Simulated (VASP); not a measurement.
Wanted: the native input for a VASP 6.6.1 run.

```
Task                   : single point
Functional             : PBE
Dispersion             : D3(BJ)
Potentials or basis    : VASP PAW PBE potentials, release 64 (Zn, O)
Cutoff                 : 600 eV
k mesh                 : 9 × 9 × 6
Occupations            : gaussian, width 0.02 eV
Spin                   : no spin polarisation
Dipole correction      : no
Further INCAR settings : ALGO = Normal; EDIFF = 1e-06; NBANDS = 26
```

The structure of ZnO lies in POSCAR:

```
ZnO
1.0
    3.2553199910      0.0000000000      0.0000000000
   -1.6276599955      2.8191898096      0.0000000000
    0.0000000000      0.0000000000      5.2570467678
Zn O
2 2
Direct
    0.3333333333      0.6666666667     -0.0009299543
    0.6666666667      0.3333333333      0.4990700457
    0.3333333333      0.6666666667      0.3779299543
    0.6666666667      0.3333333333      0.8779299543
```

One way to write it, as run:

INCAR

```
PREC = Accurate
ENCUT = 600
EDIFF = 1E-6
ISMEAR = 0
SIGMA = 0.02
LREAL = False
LASPH = True
NELM = 120
ALGO = Normal
ISIF = 2
LWAVE = False
LCHARG = False
GGA = PE
IVDW = 12
NBANDS = 26
GGA_COMPAT = False
```

KPOINTS

```
Automatic mesh
0
Gamma
  9 9 6
```

Potentials or basis: VASP PAW PBE potentials, release 64 (Zn, O).

The run is started by

```console
$ cat potpaw_PBE.64/Zn/POTCAR potpaw_PBE.64/O/POTCAR > POTCAR
$ mpirun -np 1 vasp_std > vasp.out
```

It gave:

The pressure is 0.8 GPa, the band gap on the k mesh is 0.76 eV and the dispersion energy per atom is -0.221 eV.

Caveat: semilocal functionals underestimate gaps, and a narrow one can read as zero.

It took 67 s on 1 thread of Intel(R) Xeon(R) Processor (Emerald Rapids) (shared host), peak memory 0.21 GiB.
